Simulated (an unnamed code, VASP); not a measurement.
## One calculation of PbS, two programs

```
Pb S
1.0
     2.11266    1.21975    3.45192
    -2.11266    1.21975    3.45192
     0.00000   -2.43949    3.45192
Pb S
1 1
Direct
  0.98057 0.98057 0.98057
  0.47504 0.47504 0.47504
```

Alike in both runs: task relaxation of cell and atoms; functional r2SCAN; k mesh 12 × 12 × 12; occupations gaussian, width 0.02 eV; no spin polarisation.

|  | VASP | unnamed code |
| --- | --- | --- |
| version | VASP 6.6.1 | unnamed code |
| potentials or method | VASP PAW PBE potentials, release 64 (Pb_d, S) | scalar-relativistic, plane waves, PAW |
| plane-wave cutoff (eV) | 550 | 500 |
| valence electrons in the cell | 20 | 20 |

```csv
,VASP,unnamed code,unnamed code less VASP
"gap on the k mesh at the Fermi level, each at its own relaxed structure (eV)",0.72,0.71,-0.010
relaxed volume (Å³/atom),26.69,26.69,0.000
relaxed length of the cell vector where the two differ most in proportion (Å),4.227,4.227,0.0000
```

VASP's potentials were made for PBE, not for r2SCAN.

Neither program's run includes spin-orbit coupling. Noted on VASP's run: the relaxation stopped at its first step, so nothing moved.

Run times:

- unnamed code: 88 s of wall time on 1 thread of an Arm Neoverse V1, started by `dft run input.yaml --threads 1 --pin off --max-ram 2560MiB --backend cpu --events-out ev --progress --plain --runs-dir out`.

Each time is that of a single run on a host shared with other jobs, which can slow it. The unnamed code's time covers its whole relaxation, of 2 steps. The unnamed code was a development build.
